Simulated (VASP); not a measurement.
# WS2 (Tungstenite) in VASP: a series of runs

Runs on WS2 (Tungstenite). Level: PBE+D3(BJ). Tasks: single point, relaxation of the atoms.

All numbers are computed with VASP 6.6.1; they aren't measurements. Logs are shortened: lines on timing, memory, paths and dates and some standing lists are left out, and cuts for length are marked.

**1. The cell of the first run**

The cell holds a slab with vacuum, 3 atoms: a = 3.159 Å, b = 3.159 Å, c = 32.300 Å, α = 90.00°, β = 90.00°, γ = 120.00°.

**2. Single point, PBE+D3(BJ)**

File INCAR:

```
  PREC = Accurate
  ENCUT = 520
  EDIFF = 1E-7
  ISMEAR = 0
  SIGMA = 0.02
  LREAL = False
  LASPH = True
  NELM = 100
  ALGO = Normal
  ISIF = 2
  LWAVE = False
  LCHARG = False
  LDIPOL = True
  IDIPOL = 3
  DIPOL = 0.5 0.5 0.500
  GGA = PE
  IVDW = 12
  NBANDS = 20
```

File KPOINTS:

```
Automatic mesh
0
Gamma
  12 12 1
```

File POSCAR:

```
WS2
1.0
    3.1593824567      0.0000000000      0.0000000000
   -1.5796912283      2.7361054677      0.0000000000
    0.0000000000      0.0000000000     32.2996392432
S W
2 1
Direct
    0.3333333333      0.6666666667      0.4512038809
    0.3333333333      0.6666666667      0.5487961191
    0.6666666667      0.3333333333      0.5000000000
```

Potentials or basis: VASP PAW PBE potentials, release 64 (S, W_sv).

The run is started by

```sh
$ cat potpaw_PBE.64/S/POTCAR potpaw_PBE.64/W_sv/POTCAR > POTCAR
$ mpirun -np 1 vasp_std > vasp.out
```

OUTCAR:

```text
PREC = Accurate
   ENCUT = 520
   EDIFF = 1E-7
   ISMEAR = 0
   LREAL = False
   LASPH = True
   NELM = 100
   ISIF = 2
   GGA = PE
   IVDW = 12
 IVDW          = 12

 ion  position               nearest neighbor table
   1  0.333  0.667  0.451-   3 2.41   3 2.41   3 2.41
   2  0.333  0.667  0.549-   3 2.41   3 2.41   3 2.41
   3  0.667  0.333  0.500-   1 2.41   2 2.41   1 2.41   2 2.41   1 2.41   2 2.41

  LATTYP: Found a hexagonal cell.
 ALAT       =     3.1593824567
 C/A-ratio  =    10.2234027332

  Lattice vectors:

 A1 = (   3.1593824567,   0.0000000000,   0.0000000000)
 A2 = (  -1.5796912283,   2.7361054677,   0.0000000000)
 A3 = (   0.0000000000,   0.0000000000,  32.2996392432)

Analysis of symmetry for initial positions (statically):
=====================================================================
 Subroutine PRICEL returns:
 Original cell was already a primitive cell.

 Routine SETGRP: Setting up the symmetry group for a
 hexagonal supercell.

 Subroutine GETGRP returns: Found 12 space group operations
 (whereof 12 operations were pure point group operations)
 out of a pool of 24 trial point group operations.

The static configuration has the point symmetry D_3h.

Analysis of symmetry for dynamics (positions and initial velocities):
=====================================================================
 Subroutine PRICEL returns:
 Original cell was already a primitive cell.

 Routine SETGRP: Setting up the symmetry group for a
 hexagonal supercell.

 Subroutine GETGRP returns: Found 12 space group operations
 (whereof 12 operations were pure point group operations)
 out of a pool of 24 trial point group operations.

The dynamic configuration has the point symmetry D_3h.

 Subroutine INISYM returns: Found 12 space group operations
 (whereof 12 operations are pure point group operations),
 and found     1 'primitive' translations

----------------------------------------------------------------------------------------

                                     Primitive cell

  volume of cell :     279.2111

  direct lattice vectors                    reciprocal lattice vectors
     3.159382457  0.000000000  0.000000000     0.316517552  0.182741494  0.000000000
    -1.579691228  2.736105468  0.000000000     0.000000000  0.365482987  0.000000000
     0.000000000  0.000000000 32.299639243     0.000000000  0.000000000  0.030960098

  length of vectors
     3.159382457  3.159382457 32.299639243     0.365482987  0.365482987  0.030960098

  position of ions in fractional coordinates (direct lattice)
     0.333333333  0.666666667  0.451203881
     0.333333333  0.666666667  0.548796119
     0.666666667  0.333333333  0.500000000

  ion indices of the primitive-cell ions
   primitive index   ion index
                 1           1
                 2           2
                 3           3

----------------------------------------------------------------------------------------

 KPOINTS: Automatic mesh

Automatic generation of k-mesh.
 Grid dimensions read from file:
 generate k-points for:   12   12    1

 Generating k-lattice:

  Cartesian coordinates                     Fractional coordinates (reciprocal lattice)
     0.026376463  0.015228458  0.000000000     0.083333333  0.000000000  0.000000000
     0.000000000  0.030456916  0.000000000     0.000000000  0.083333333  0.000000000
     0.000000000  0.000000000  0.030960098     0.000000000  0.000000000  1.000000000

  Length of vectors
     0.030456916  0.030456916  0.030960098

  Shift w.r.t. Gamma in fractional coordinates (k-lattice)
     0.000000000  0.000000000  0.000000000

 Subroutine IBZKPT returns following result:
 ===========================================

 Found     19 irreducible k-points:

 Following reciprocal coordinates:
            Coordinates               Weight
  0.000000  0.000000  0.000000      1.000000
  0.083333  0.000000  0.000000      6.000000
  0.166667  0.000000  0.000000      6.000000
  0.250000 -0.000000  0.000000      6.000000
  0.333333  0.000000  0.000000      6.000000
  0.416667 -0.000000  0.000000      6.000000
[... 11 lines left out ...]
  0.333333  0.250000  0.000000     12.000000
  0.333333  0.333333  0.000000      2.000000
   k-points           NKPTS =     19   k-points in BZ     NKDIM =     19   number of bands    NBANDS=     20
   number of dos      NEDOS =    301   number of ions     NIONS =      3
   total plane-waves  NPLWV = 138240
   dimension x,y,z NGX =    24 NGY =   24 NGZ =  240
   dimension x,y,z NGXF=    48 NGYF=   48 NGZF=  480
   ions per type =               2   1
   NGX,Y,Z   is equivalent  to a cutoff of  12.63, 12.63, 12.35 a.u.
   NGXF,Y,Z  is equivalent  to a cutoff of  25.26, 25.26, 24.71 a.u.
 SYSTEM =  unknown system
   PREC   = accura    normal or accurate (medium, high low for compatibility)
   ISTART =      0    job   : 0-new  1-cont  2-samecut
   ICHARG =      2    charge: 1-file 2-atom 10-const
   ISPIN  =      1    spin polarized calculation?
   LNONCOLLINEAR =      F non collinear calculations
   LSORBIT =      F    spin-orbit coupling
   LASPH  =      T    aspherical Exc in radial PAW
   ENCUT  =  520.0 eV  38.22 Ry    6.18 a.u.   5.87  5.87 60.06*2*pi/ulx,y,z
   NELM   =    100;   NELMIN=  2; NELMDL= -5     # of ELM steps
   EDIFF  = 0.1E-06   stopping-criterion for ELM
   LREAL  =      F    real-space projection
   EDIFFG = 0.1E-05   stopping-criterion for IOM
   NSW    =      0    number of steps for IOM
   IBRION =     -1    ionic relax: 0-MD 1-quasi-New 2-CG
   NFREE  =      0    steps in history (QN), initial steepest desc. (CG)
   ISIF   =      2    stress and relaxation
   ISYM   =      2    0-nonsym 1-usesym 2-fastsym
   POTIM  = 0.5000    time-step for ionic-motion
   TEBEG  =    0.0;   TEEND  =   0.0 temperature during run
   PSTRESS=    0.0 pullay stress
   NELECT =      26.0000    total number of electrons
   NUPDOWN=      -1.0000    fix difference up-down
   EMIN   =  10.00;   EMAX   =-10.00  energy-range for DOS
   EFERMI =   0.00;   METHOD = LEGACY
   ISMEAR =     0;   SIGMA  =   0.02  broadening in eV -4-tet -1-fermi 0-gaus
   EFERMI_NEDOS =   21; number of points for ismear=-14 and -15
   IALGO  =     38    algorithm
   IMIX   =      4    mixing-type and parameters
     AMIX     =   0.40;   BMIX     =  1.00
     AMIX_MAG =   1.60;   BMIX_MAG =  1.00
  volume/ion in A,a.u.               =      93.07       628.07
  Fermi-wavevector in a.u.,A,eV,Ry     =   0.742030  1.402234  7.491492  0.550609
  Thomas-Fermi vector in A             =   1.836812
   LORBIT       =      0    0 simple, 1 ext, 2 COOP (PROOUT), +10 PAW based schemes
   GGA     = PE    functional components
   LHFCALC =     F    Hartree Fock is set to
   AEXX    =    0.0000 exact exchange contribution
   IVDW    =    12    specifies the selected vdW correction
   LEPSILON=     F    determine dielectric tensor
   LRPA    =     F    only Hartree local field effects (RPA)
 non-spin polarized calculation
 Gauss-broadening in eV      SIGMA  =   0.02
  energy-cutoff  :      520.00
  volume of cell :      279.21
 maximum number of plane-waves:      7560
 NGX is ok and might be reduce to    24
   NGX = 11   NGY = 11   NGZ =121

 number of electron      26.0000000 magnetization

 dipolmoment           0.000000      0.000000      0.000000 electrons x Angstroem

 Free energy of the ion-electron system (eV)
  ---------------------------------------------------
  ext. energy  EPLUGINS =         0.00000000
  ---------------------------------------------------
  free energy    TOTEN  =       -23.66533444 eV

  energy without entropy =      -23.66533444  energy(sigma->0) =      -23.66533444

 E-fermi :  -3.1370     XC(G=0):  -2.4265

 val. band max:       -3.2706030727   @ k =   0.3333   0.3333   0.0000
 cond. band min:      -1.3468201153   @ k =   0.3333   0.3333   0.0000
 fundamental gap:      1.9237829573
 Fermi energy:        -3.1369785754

 k-point     1 :       0.0000    0.0000    0.0000
  band No.  band energies     occupation
      1     -77.2783      2.00000
      2     -41.5296      2.00000
      3     -41.3558      2.00000
      4     -41.3558      2.00000
      5     -18.0936      2.00000
      6     -16.4697      2.00000
[... 12 lines left out ...]
     19       2.0163      0.00000
     20       2.3443      0.00000

 k-point     2 :       0.0833    0.0000    0.0000
  band No.  band energies     occupation
      1     -77.2770      2.00000
      2     -41.5252      2.00000
      3     -41.3803      2.00000
      4     -41.3615      2.00000
      5     -17.9762      2.00000
      6     -16.4255      2.00000
[... 12 lines left out ...]
     19       2.1571      0.00000
     20       2.5575      0.00000

 k-point     3 :       0.1667    0.0000    0.0000
  band No.  band energies     occupation
      1     -77.2736      2.00000
      2     -41.5131      2.00000
      3     -41.4468      2.00000
      4     -41.3770      2.00000
      5     -17.6416      2.00000
      6     -16.2999      2.00000
[... 12 lines left out ...]
     19       2.5658      0.00000
     20       2.9927      0.00000

 k-point     4 :       0.2500   -0.0000    0.0000
  band No.  band energies     occupation
      1     -77.2690      2.00000
      2     -41.5365      2.00000
      3     -41.4966      2.00000
      4     -41.3981      2.00000
      5     -17.1434      2.00000
      6     -16.1150      2.00000
[... 314 lines left out ...]
 k-point    18 :       0.3333    0.2500    0.0000
  band No.  band energies     occupation
      1     -77.2580      2.00000
      2     -41.6505      2.00000
      3     -41.5438      2.00000
      4     -41.4574      2.00000
      5     -15.6689      2.00000
      6     -15.5513      2.00000
[... 12 lines left out ...]
     19       4.5077      0.00000
     20       5.8558      0.00000

 k-point    19 :       0.3333    0.3333    0.0000
  band No.  band energies     occupation
      1     -77.2574      2.00000
      2     -41.6218      2.00000
      3     -41.5875      2.00000
      4     -41.4551      2.00000
      5     -15.5721      2.00000
      6     -15.5068      2.00000
[... 12 lines left out ...]
     19       3.8878      0.00000
     20       6.0656      0.00000

------------------------ aborting loop because EDIFF is reached ----------------------------------------

 vacuum level on the upper side and lower side of the slab       (xc-potential included)        -0.008        -0.008

 Edisp (eV)   -0.92978

 E8    (eV) :    -0.4184

  FORCE on cell =-STRESS in cart. coord.  units (eV):
  Direction    XX          YY          ZZ          XY          YZ          ZX
  --------------------------------------------------------------------------------------
  -------------------------------------------------------------------------------------
  Total      -0.00773    -0.00773    -0.01791    -0.00000    -0.00000    -0.00000
  in kB      -0.04438    -0.04438    -0.10280    -0.00000    -0.00000    -0.00000
  external pressure =       -0.06 kB  Pullay stress =        0.00 kB

 VOLUME and BASIS-vectors are now :
 -----------------------------------------------------------------------------
  energy-cutoff  :      520.00
  volume of cell :      279.21
      direct lattice vectors                 reciprocal lattice vectors
     3.159382457  0.000000000  0.000000000     0.316517552  0.182741494  0.000000000
    -1.579691228  2.736105468  0.000000000     0.000000000  0.365482987  0.000000000
     0.000000000  0.000000000 32.299639243     0.000000000  0.000000000  0.030960098

 POSITION                                       TOTAL-FORCE (eV/Angst)
 -----------------------------------------------------------------------------------
     -0.00000      1.82407     14.57372         0.000000     -0.000000     -0.003183
     -0.00000      1.82407     17.72592        -0.000000      0.000000      0.003183
      1.57969      0.91204     16.14982         0.000000      0.000000      0.000000
 -----------------------------------------------------------------------------------
    total drift:                                0.000000     -0.000000      0.000000

  FREE ENERGIE OF THE ION-ELECTRON SYSTEM (eV)
  ---------------------------------------------------
  free  energy   TOTEN  =       -24.5951105644 eV

  energy  without entropy=      -24.5951105644  energy(sigma->0) =      -24.59511056

 vacuum level on the upper side and lower side of the slab         2.375         2.375
```

Run time: 2.7 min. Hardware: 1 thread of AMD EPYC 7R43 (Zen 3), shared host; peak memory 0.38 GiB.

What came out:

- Free energy: -24.5951 eV
- Largest force: 0.003 eV/Å
- Band gap on the k mesh: 1.92 eV, direct
- Dispersion energy per atom: -0.310 eV

Forces in eV/Å, atoms in the order of the input:
```
S    0.000  0.000 -0.003
S    0.000  0.000  0.003
W    0.000  0.000  0.000
```

Caveat: spin-orbit coupling is left out, which moves the levels of the heavy elements.

**3. Single point, PBE+D3(BJ)**

This run uses another cell than the first one, of 92.74 Å³/atom, 0.996 times its volume.

File INCAR:

```
PREC = Accurate ; ENCUT = 520
EDIFF = 1E-6 ; ISMEAR = 0
SIGMA = 0.02 ; LREAL = F
LASPH = T ; NELM = 100
ALGO = Normal ; ISIF = 2
LWAVE = F ; LCHARG = F
LDIPOL = T ; IDIPOL = 3
DIPOL = 0.5 0.5 0.500 ; GGA = PE
IVDW = 12 ; NBANDS = 20
```

KPOINTS is that of step 2.

File POSCAR:

```
WS2
1.0
    3.1537892996      0.0000000000      0.0000000000
   -1.5768946498      2.7312616516      0.0000000000
    0.0000000000      0.0000000000     32.2996392432
S W
2 1
Direct
    0.3333333333      0.6666666667      0.4512406377
    0.3333333333      0.6666666667      0.5487593623
    0.6666666667      0.3333333333      0.5000000000
```

Potentials or basis: VASP PAW PBE potentials, release 64 (S, W_sv).

The run is started by

```sh
$ cat potpaw_PBE.64/S/POTCAR potpaw_PBE.64/W_sv/POTCAR > POTCAR
$ mpirun -np 1 vasp_std > vasp.out
```

Wall time 2.2 min (1 thread of AMD EPYC 7R43 (Zen 3), shared host); peak memory 0.38 GiB.

The run converged. Its results:

* Free energy: -24.5945 eV
* Largest force: 0.067 eV/Å
* Band gap on the k mesh: 1.94 eV, direct
* Dispersion energy per atom: -0.311 eV

Forces on the atoms (eV/Å):
```
S    0.000  0.000 -0.067
S    0.000  0.000  0.067
W    0.000  0.000  0.000
```

Levels at points of the mesh, in eV from the valence-band top:
| k point | band 9 | band 10 | band 11 | band 12 | band 13 | band 14 | band 15 | band 16 | band 17 | band 18 |
| --- | --- | --- | --- | --- | --- | --- | --- | --- | --- | --- |
| (0.00, 0.00, 0.00) | -2.82 | -2.22 | -1.56 | -1.56 | -0.15 | 2.95 | 2.95 | 3.09 | 3.09 | 5.03 |
| (0.50, 0.00, 0.00) | -4.49 | -3.41 | -2.23 | -1.21 | -0.96 | 2.98 | 3.39 | 4.07 | 4.78 | 5.19 |

Caveat: spin-orbit coupling is left out, which moves the levels of the heavy elements.

**4. Single point, PBE+D3(BJ), non-collinear spin, zero start, spin-orbit coupling**

File INCAR:

```
ALGO = Normal
DIPOL = 0.5 0.5 0.500
EDIFF = 1E-7
ENCUT = 520
GGA = PE
GGA_COMPAT = F
IDIPOL = 3
ISIF = 2
ISMEAR = 0
IVDW = 12
LASPH = T
LCHARG = F
LDIPOL = T
LMAXMIX = 4
LORBIT = 11
LORBMOM = T
LREAL = F
LSORBIT = T
LWAVE = F
MAGMOM = 0 0 0 0 0 0 0 0 0
NBANDS = 39
NELM = 150
PREC = Accurate
SIGMA = 0.02
```

File KPOINTS:

```
k-points
0
Gamma
  12 12 1
```

File POSCAR:

```
WS2
1.0
    3.1593824567      0.0000000000      0.0000000000
   -1.5796912283      2.7361054678      0.0000000000
    0.0000000000      0.0000000000     32.2996392432
S W
2 1
Direct
    0.3333333333      0.6666666667      0.4512038809
    0.3333333333      0.6666666667      0.5487961191
    0.6666666667      0.3333333333      0.5000000000
```

The run is started by

```sh
$ cat potpaw_PBE.64/S/POTCAR potpaw_PBE.64/W_sv/POTCAR > POTCAR
$ mpirun -np 1 vasp_ncl > vasp.out
```

Wall time 17 min (1 thread of AMD EPYC 7R43 (Zen 3), shared host); peak memory 1.1 GiB.

It converged, with:

| Item | Value |
| --- | --- |
| Free energy | -25.3520 eV |
| Largest force | 0.028 eV/Å |
| Net moment | 0.00 μB per cell |
| Valence electrons inside the program's atomic spheres | S 3.72; W 12.04 |
| Dispersion energy per atom | -0.310 eV |

Forces in eV/Å, atoms in the order of the input:
```
S    0.000  0.000 -0.028
S    0.000  0.000  0.028
W    0.000  0.000  0.000
```

Moments on the atoms (μB; x, y, z):
```
S   0.00 0.00 0.00
S   0.00 0.00 0.00
W   0.00 0.00 0.00
```

**5. Relaxation of the atoms, PBE+D3(BJ) (equal strain along x and y +0.008)**

File INCAR:

```
PREC = Accurate
ENCUT = 520
EDIFF = 1E-6
ISMEAR = 0
SIGMA = 0.02
LREAL = False
LASPH = True
NELM = 60
ALGO = Normal
ISIF = 2
LWAVE = False
LCHARG = False
LDIPOL = True
IDIPOL = 3
DIPOL = 0.5 0.5 0.500
GGA = PE
IVDW = 12
IBRION = 2
NSW = 60
EDIFFG = -0.003
```

File KPOINTS:

```
Automatic mesh
0
Gamma
  12 12 1
```

File POSCAR:

```
WS2
1.0
    3.1846574186      0.0000000000      0.0000000000
   -1.5923287093      2.7579942268      0.0000000000
    0.0000000000      0.0000000000     32.2996392941
S W
2 1
Direct
    0.3333333333      0.6666666667      0.4512038790
    0.3333333333      0.6666666667      0.5487961210
    0.6666666667      0.3333333333      0.5000000000
```

The run is started by

```sh
$ cat potpaw_PBE.64/S/POTCAR potpaw_PBE.64/W_sv/POTCAR > POTCAR
$ mpirun -np 1 vasp_std > vasp.out
```

Run time: 1.9 min. Hardware: 1 thread of Intel Xeon Platinum 8488C (Sapphire Rapids), shared host; peak memory 0.45 GiB.

Results (log left out):

```
Free energy                : -24.5891 eV
Energy gained by relaxing  : 0.5 meV/atom
Ionic steps                : 3
Band gap on the k mesh     : 1.81 eV, direct
Dispersion energy per atom : -0.305 eV
```

Step by step:
| step | energy change (eV) | largest force (eV/Å) | pressure (GPa) |
| --- | --- | --- | --- |
| 1 | 0.0000 | 0.1719 | -0.48 |
| 2 | -0.0015 | 0.0094 | -0.31 |
| 3 | -0.0015 | 0.0007 | -0.30 |

Final structure:
```
S W
1.0
     3.18466    0.00000    0.00000
    -1.59233    2.75799    0.00000
     0.00000    0.00000   32.29964
S W
2 1
Direct
  0.33333 0.66667 0.45147
  0.33333 0.66667 0.54853
  0.66667 0.33333 0.50000
```

Levels at points of the mesh, in eV from the valence-band top:
```csv
k point,band 10,band 11,band 12,band 13,band 14,band 15,band 16,band 17
"(0.00, 0.00, 0.00)",-2.10,-1.63,-1.63,-0.04,2.88,2.88,3.04,3.04
"(0.50, 0.00, 0.00)",-3.41,-2.13,-1.28,-0.93,2.85,3.30,4.06,4.72
```

Caveat: the cell differs from its parent crystal (equal strain along x and y +0.008); spin-orbit coupling is left out, which moves the levels of the heavy elements.

**6. Summary**

| task | spin | cell | gap on the mesh (eV) | largest force (eV/Å) |
| --- | --- | --- | --- | --- |
| single point | off | a = 3.159, b = 3.159, c = 32.300 Å, angles 90.0, 90.0, 120.0°, 3 atoms | 1.92 | - |
| single point | off | a = 3.154, b = 3.154, c = 32.300 Å, angles 90.0, 90.0, 120.0°, 3 atoms | 1.94 | 0.07 |
| single point | non-collinear, zero start, SOC | a = 3.159, b = 3.159, c = 32.300 Å, angles 90.0, 90.0, 120.0°, 3 atoms | - | 0.03 |
| relaxation of the atoms | off | atoms relaxed from a = 3.185, b = 3.185, c = 32.300 Å, angles 90.0, 90.0, 120.0°, 3 atoms | 1.81 | - |

Alike in all rows: level PBE+D3(BJ); potentials or basis VASP PAW PBE potentials, release 64 (S, W_sv); k mesh 12 × 12 × 1; cutoff (eV) 520; smearing gaussian 0.02 eV.

Caveats: spin-orbit coupling is left out, which moves the levels of the heavy elements (some runs).

Total energies depend on the potentials used, so only differences within one code and one set of settings carry meaning.
